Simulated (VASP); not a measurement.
# Al (C2/c) in VASP: a series of runs

The runs below take Al through single point, with PBEsol.

All numbers are computed with VASP 6.6.1; they aren't measurements. Logs are shortened: lines on timing, memory, paths and dates and some standing lists are left out, and cuts for length are marked.

## Step 1: The cell of the first run

The structure is monoclinic, space group C2/c (No. 15). Conventional cell: a = 2.783 Å, b = 8.713 Å, c = 2.859 Å, α = 90.00°, β = 90.58°, γ = 90.00°. Al (site symmetry 2) has 10 Al at 2.76 to 2.86 Å within 3.6 Å.

## Step 2: Single point, PBEsol

INCAR reads:

```
SYSTEM = Al
PREC = Accurate
ENCUT = 500
EDIFF = 1E-6
ISMEAR = -1
SIGMA = 0.1
LREAL = .FALSE.
LASPH = .TRUE.
NELM = 120
ALGO = Normal
ISIF = 2
LWAVE = .FALSE.
LCHARG = .FALSE.
GGA = PS
NBANDS = 10
ISYM = 0
GGA_COMPAT = .FALSE.
```

KPOINTS reads:

```
regular mesh
0
G
  13 13 9
  0 0 0
```

POSCAR reads:

```
Al
1.0
   -3.2833402705      2.8773938180      1.3617289843
    2.8773938180     -3.2833402705      1.3617289843
    2.3797961288      2.3797961288     -2.1052206555
Al
2
Direct
    0.9896550344      0.0103449656      0.0000000000
    0.7603449656      0.2396550344      0.5000000000
```

Potentials or basis: VASP PAW PBE potentials, release 64 (Al).

Launch:

```bash
> cat potpaw_PBE.64/Al/POTCAR > POTCAR
> mpirun -np 1 vasp_std > vasp.out
```

OUTCAR:

```text
SYSTEM = Al
   PREC = Accurate
   ENCUT = 500
   EDIFF = 1E-6
   ISMEAR = -1
   LREAL = .FALSE.
   LASPH = .TRUE.
   NELM = 120
   ISIF = 2
   GGA = PS
   ISYM = 0

 ion  position               nearest neighbor table
   1  0.990  0.010  0.000-   2 2.76   2 2.76   2 2.82   2 2.82   2 2.83   2 2.83
   2  0.760  0.240  0.500-   1 2.76   1 2.76   1 2.82   1 2.82   1 2.83   1 2.83

IMPORTANT INFORMATION: All symmetrisations will be switched off!
NOSYMM: (Re-)initialisation of all symmetry stuff for point group C_1.

----------------------------------------------------------------------------------------

                                     Primitive cell

  volume of cell :      34.6644

  direct lattice vectors                    reciprocal lattice vectors
    -3.283340271  2.877393818  1.361728984     0.105916096  0.268234414  0.422949458
     2.877393818 -3.283340271  1.361728984     0.268234414  0.105916096  0.422949458
     2.379796129  2.379796129 -2.105220656     0.242013393  0.242013393  0.072146866

  length of vectors
     4.573185361  4.573185361  3.969737175     0.511912263  0.511912263  0.349780124

  position of ions in fractional coordinates (direct lattice)
     0.989655034  0.010344966  1.000000000
     0.760344966  0.239655034  0.500000000

  ion indices of the primitive-cell ions
   primitive index   ion index
                 1           1
                 2           2

----------------------------------------------------------------------------------------

 KPOINTS: regular mesh

Automatic generation of k-mesh.
 Grid dimensions read from file:
 generate k-points for:   13   13    9

 Generating k-lattice:

  Cartesian coordinates                     Fractional coordinates (reciprocal lattice)
     0.008147392  0.020633416  0.032534574     0.076923077 -0.000000000  0.000000000
     0.020633416  0.008147392  0.032534574    -0.000000000  0.076923077  0.000000000
     0.026890377  0.026890377  0.008016318    -0.000000000 -0.000000000  0.111111111

  Length of vectors
     0.039377866  0.039377866  0.038864458

  Shift w.r.t. Gamma in fractional coordinates (k-lattice)
     0.000000000  0.000000000  0.000000000

 Subroutine IBZKPT returns following result:
 ===========================================

 Found    761 irreducible k-points:

 Following reciprocal coordinates:
            Coordinates               Weight
  0.000000  0.000000  0.000000      1.000000
  0.076923 -0.000000 -0.000000      2.000000
  0.000000 -0.076923  0.000000      2.000000
  0.153846  0.000000  0.000000      2.000000
  0.000000 -0.153846  0.000000      2.000000
[... 40 lines left out ...]
   EDIFFG = 0.1E-04   stopping-criterion for IOM
   NSW    =      0    number of steps for IOM
   IBRION =     -1    ionic relax: 0-MD 1-quasi-New 2-CG
   NFREE  =      0    steps in history (QN), initial steepest desc. (CG)
   ISIF   =      2    stress and relaxation
   ISYM   =      0    0-nonsym 1-usesym 2-fastsym
   POTIM  = 0.5000    time-step for ionic-motion
   TEBEG  =    0.0;   TEEND  =   0.0 temperature during run
   PSTRESS=    0.0 pullay stress
   NELECT =       6.0000    total number of electrons
   NUPDOWN=      -1.0000    fix difference up-down
   EMIN   =  10.00;   EMAX   =-10.00  energy-range for DOS
   EFERMI =   0.00;   METHOD = LEGACY
   ISMEAR =    -1;   SIGMA  =   0.10  broadening in eV -4-tet -1-fermi 0-gaus
   EFERMI_NEDOS =   21; number of points for ismear=-14 and -15
   IALGO  =     38    algorithm
   IMIX   =      4    mixing-type and parameters
     AMIX     =   0.40;   BMIX     =  1.00
     AMIX_MAG =   1.60;   BMIX_MAG =  1.00
  volume/ion in A,a.u.               =      17.33       116.96
  Fermi-wavevector in a.u.,A,eV,Ry     =   0.912355  1.724102 11.325383  0.832392
  Thomas-Fermi vector in A             =   2.036741
   LORBIT       =      0    0 simple, 1 ext, 2 COOP (PROOUT), +10 PAW based schemes
   GGA     = PS    functional components
   LHFCALC =     F    Hartree Fock is set to
   AEXX    =    0.0000 exact exchange contribution
   IVDW    =     0    specifies the selected vdW correction
   LEPSILON=     F    determine dielectric tensor
   LRPA    =     F    only Hartree local field effects (RPA)
 non-spin polarized calculation
  energy-cutoff  :      500.00
  volume of cell :       34.66
 maximum number of plane-waves:       895
 NGX is ok and might be reduce to    36

 number of electron       6.0000000 magnetization

 Free energy of the ion-electron system (eV)
  ---------------------------------------------------
  ext. energy  EPLUGINS =         0.00000000
  ---------------------------------------------------
  free energy    TOTEN  =        -8.01395698 eV

  energy without entropy =       -7.98757685  energy(sigma->0) =       -8.00076692

 E-fermi :   7.3865     XC(G=0): -10.0485

 val. band max:        7.3799702505   @ k =   0.3846   0.0769  -0.2222
 cond. band min:       7.3901719622   @ k =  -0.3077   0.4615   0.1111
 fundamental gap:      0.0102017117
 Fermi energy:         7.3865435287

 k-point     1 :       0.0000    0.0000    0.0000
  band No.  band energies     occupation
      1      -3.4422      2.00000
      2       3.8371      2.00000
      3       4.6529      2.00000
      4      13.2357      0.00000
      5      13.5037      0.00000
      6      15.4250      0.00000
      7      16.6085      0.00000
      8      16.7256      0.00000
      9      18.4054      0.00000
     10      19.5215      0.00000
[... 287 lines left out ...]
 k-point    24 :      -0.0769   -0.4615    0.0000
  band No.  band energies     occupation
      1       4.6849      2.00000
      2       5.5023      2.00000
      3       6.7929      1.99473
      4       7.0919      1.90020
      5       7.9972      0.00445
      6       9.1165      0.00000
      7      11.0698      0.00000
      8      12.0268      0.00000
      9      16.4310      0.00000
     10      16.9500      0.00000

 [... further k-points ...]
[... 5 lines left out ...]
  --------------------------------------------------------------------------------------
  -------------------------------------------------------------------------------------
  Total        0.0195278      0.0195286      0.0086959     -0.0004332      0.0029207      0.0029207
  in kB        0.9025671      0.9026039      0.4019219     -0.0200234      0.1349926      0.1349921
  external PRESSURE =       0.7356977 kB  Pullay stress =       0.0000000 kB

 VOLUME and BASIS-vectors are now :
 -----------------------------------------------------------------------------
  energy-cutoff  :      500.00
  volume of cell :       34.66
      direct lattice vectors                 reciprocal lattice vectors
    -3.283340271  2.877393818  1.361728984     0.105916096  0.268234414  0.422949458
     2.877393818 -3.283340271  1.361728984     0.268234414  0.105916096  0.422949458
     2.379796129  2.379796129 -2.105220656     0.242013393  0.242013393  0.072146866

 POSITION                                       TOTAL-FORCE (eV/Angst)
 -----------------------------------------------------------------------------------
     -3.21961      2.81366      1.36173         0.001102     -0.001102      0.000000
     -0.61699      2.59084      0.30912        -0.001102      0.001102     -0.000000
 -----------------------------------------------------------------------------------
    total drift:                                0.000000      0.000000      0.000000

  FREE ENERGIE OF THE ION-ELECTRON SYSTEM (eV)
  ---------------------------------------------------
  free  energy   TOTEN  =        -8.0139569839 eV

  energy  without entropy=       -7.9875768481  energy(sigma->0) =       -8.00076692
```

It took 90 s on 1 thread of Intel Xeon Platinum 8559C (Emerald Rapids), shared host; peak memory 0.33 GiB.

Results:

```
Free energy            : -8.0140 eV
Pressure               : 0.1 GPa
Band gap on the k mesh : zero (bands 3 and 4 overlap by 8.41 eV)
```

Caveat: the PAW data sets were made with another functional, which shifts forces and pressure a little.

## Step 3: Single point, PBEsol (16.64 Å³/atom)

This run uses another cell than the first one, of 16.64 Å³/atom.

Edit INCAR of step 2 so:

```diff
@@ -12,6 +12,7 @@
 LWAVE = .FALSE.
-LCHARG = .FALSE.
+LCHARG = .TRUE.
 GGA = PS
+LELF = .TRUE.
+LVHAR = .TRUE.
 NBANDS = 10
-ISYM = 0
 GGA_COMPAT = .FALSE.
```

KPOINTS reads:

```
regular mesh
0
G
  18 18 12
  0 0 0
```

POSCAR reads:

```
Al
1.0
   -3.2389653677      2.8385053507      1.3433249853
    2.8385053507     -3.2389653677      1.3433249853
    2.3476327789      2.3476327789     -2.0767682399
Al
2
Direct
    0.9896550344      0.0103449656      0.0000000000
    0.7603449656      0.2396550344      0.5000000000
```

Potentials or basis: VASP PAW PBE potentials, release 64 (Al).

Launch:

```bash
> cat potpaw_PBE.64/Al/POTCAR > POTCAR
> mpirun -np 1 vasp_std > vasp.out
```

Wall time 2 min (1 thread of Intel Xeon Platinum 8559C (Emerald Rapids), shared host); peak memory 0.39 GiB.

It converged, with:

| Property | Result |
| --- | --- |
| Free energy | -7.9945 eV |
| Pressure | 3.4 GPa |
| Largest force | 0.027 eV/Å |
| Band gap on the k mesh | zero (bands 3 and 4 overlap by 9.56 eV) |

Forces on the atoms (eV/Å):
```
Al  -0.019  0.019  0.000
Al   0.019 -0.019  0.000
```

Stress tensor (GPa, compression positive):
```
 3.39 -0.08 -0.02
-0.08  3.39 -0.02
-0.02 -0.02  3.31
```

Levels at points of the mesh, in eV from the Fermi level:
```tsv
k point	band 1	band 2	band 3	band 4	band 5	band 6	band 7
(0.00, 0.00, 0.00)	-11.08	-3.65	-2.74	6.07	6.19	8.31	9.50
(0.50, 0.00, 0.00)	-2.15	-2.00	-0.80	-0.61	1.64	1.75	3.54
(0.50, 0.50, 0.00)	-9.54	-8.57	5.51	6.03	6.94	7.15	7.31
(0.00, 0.00, 0.50)	-6.52	-6.52	0.62	0.62	1.69	1.69	12.23
(0.50, 0.00, 0.50)	-6.06	-5.60	-2.50	-1.14	5.29	5.96	10.30
(0.50, 0.50, 0.50)	-5.04	-5.04	-4.05	-4.05	9.45	9.45	10.16
```

Caveat: the cell stands under pressure; the PAW data sets were made with another functional, which shifts forces and pressure a little.
